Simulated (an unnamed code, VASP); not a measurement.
## One calculation of CdF2, two programs

Contents of INCAR:

```
SYSTEM = CdF2
PREC = Accurate ; ENCUT = 600
EDIFF = 1E-6 ; ISMEAR = 0
SIGMA = 0.1 ; LREAL = .False.
LASPH = .True. ; NELM = 80
ALGO = Normal ; ISIF = 3
LWAVE = .False. ; LCHARG = .False.
GGA = PE ; IBRION = 2
NSW = 90 ; EDIFFG = -0.04
```

The input KPOINTS:

```
regular mesh
0
Gamma
  6 6 6
  0 0 0
```

File POSCAR:

```
CdF2
1.0
    1.8445472800      1.0649498700      3.3080235800
   -1.8445472800      1.0649498700      3.3080235800
    0.0000000000     -2.1298997400      3.3080235800
Cd F
1 2
Direct
    0.0000000000      0.0000000000      0.0000000000
    0.1707054200      0.1707054200      0.1707054200
    0.8292945800      0.8292945800      0.8292945800
```

Input for the unnamed code:

```yaml
crystal:
  lattice:
    - [1.84454728, 1.06494987, 3.30802358]
    - [-1.84454728, 1.06494987, 3.30802358]
    - [0.0, -2.12989974, 3.30802358]
  atoms:
    - { symbol: Cd, position: [0.0, 0.0, 0.0] }
    - { symbol: F, position: [0.17070542, 0.17070542, 0.17070542] }
    - { symbol: F, position: [0.82929458, 0.82929458, 0.82929458] }
basis:
  ecutwfc: 420
kpoints:
  mp_grid: { grid: [6, 6, 6] }
hamiltonian:
  xc: pbe
scf:
  occupations: { method: gaussian, width: 0.1 }
  lower_state_search: "off"
output:
  forces: true
  stress: true
  eigenvalues: true
relax:
  adjacent_minimum: "off"
  f_tol: 0.04
  max_steps: 70
  cell: { stress_tol: 0.4 }
```

Alike in both runs: task relaxation of cell and atoms; functional PBE; k mesh 6 × 6 × 6; occupations gaussian, width 0.1 eV; no spin polarisation.

```csv
,VASP,unnamed code
version,VASP 6.6.1,unnamed code
potentials or method,"VASP PAW PBE potentials, release 64 (Cd, F)","scalar-relativistic, plane waves, PAW"
plane-wave cutoff (eV),600,420
valence electrons in the cell,26,34
```

```csv
,VASP,unnamed code,unnamed code less VASP
"gap on the k mesh at the Fermi level, each at its own relaxed structure (eV)",2.89,2.94,+0.053
relaxed volume (Å³/atom),13.80,13.70,-0.091
relaxed length of the cell vector where the two differ most in proportion (Å),3.882,3.884,+0.0015
```

VASP's potentials hold 26 valence electrons a cell and the unnamed code's 34, so a difference there can come from the potentials and not from the codes.

How long it took:

|  | unnamed code | VASP |
| --- | --- | --- |
| wall time | 15 s | not given |
| run on | 1 thread | 1 core |
| processor | Intel Xeon Platinum 8375C (Ice Lake) | Intel Xeon 6975P-C (Granite Rapids) |
| launch command | `dft run input.yaml --threads 1 --pin off --max-ram 2048MiB --backend cpu --events-out ev --progress --plain --runs-dir out` | `mpirun -np 1 vasp_std > vasp.out` |

Each run was timed once on a shared host, so it is rough. The unnamed code's time covers its whole relaxation, of 10 steps. The unnamed code was a development build. These times show the scale of the cost.
